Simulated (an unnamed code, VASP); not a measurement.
Two plane-wave programs on SnTe

Contents of INCAR:

```
SYSTEM = SnTe
ALGO = Normal
EDIFF = 1E-6
ENCUT = 520
GGA = PE
ISIF = 2
ISMEAR = -1
LASPH = .TRUE.
LCHARG = .TRUE.
LELF = .TRUE.
LREAL = .FALSE.
LVHAR = .TRUE.
LWAVE = .FALSE.
NBANDS = 17
NELM = 60
PREC = Accurate
SIGMA = 0.02
```

KPOINTS

```
k-points
0
G
  6 6 6
  0 0 0
```

POSCAR

```
SnTe
1.0
    0.0000000000      3.2050000000      3.2050000000
    3.2050000000      0.0000000000      3.2050000000
    3.2050000000      3.2050000000      0.0000000000
Sn Te
1 1
Direct
    0.0000000000      0.0000000000      0.0000000000
    0.5000000000      0.5000000000      0.5000000000
```

Input for the unnamed code:

```yaml
crystal:
  lattice:
    - [0, 3.205, 3.205]
    - [3.205, 0, 3.205]
    - [3.205, 3.205, 0]
  atoms:
    - { symbol: Sn, position: [0, 0, 0] }
    - { symbol: Te, position: [0.5, 0.5, 0.5] }
kpoints:
  mp_grid: { grid: [6, 6, 6] }
hamiltonian:
  xc: pbe
  pseudopotentials:
    kind: paw
    paw:
      Sn: "pseudopotentials/pbe/paw/dft_paw_generated_hard_1/Sn.paw"
      Te: "pseudopotentials/pbe/paw/dft_paw_generated_hard_1/Te.paw"
scf:
  occupations: { method: fermi_dirac, width: 0.02 }
  convergence: { dr2_threshold: "1e-10 eV" }
  max_iter: 300
output:
  forces: true
  stress: true
  eigenvalues: true
```

Alike in both runs: task single point; functional PBE; k mesh 6 × 6 × 6; occupations fermi-dirac, width 0.02 eV; no spin polarisation.

```csv
,VASP,unnamed code
version,VASP 6.6.1,unnamed-code development build
potentials or method,"VASP PAW PBE potentials, release 64 (Sn_d, Te)","plane waves, PAW datasets (generated hard set"
plane-wave cutoff (eV),520,700
valence electrons in the cell,20,38
```

|  | VASP | unnamed code | unnamed code less VASP |
| --- | --- | --- | --- |
| gap on the k mesh at the Fermi level (eV) | 0.05 | 0.05 | 0.000 |

With one functional, cell and mesh, what is left measures potentials, basis and numerics. VASP's potentials hold 20 valence electrons a cell and the unnamed code's 38, so a difference there can come from the potentials and not from the codes.

Spin-orbit coupling is off throughout.

Command: `mpirun -np 1 vasp_std > vasp.out`.
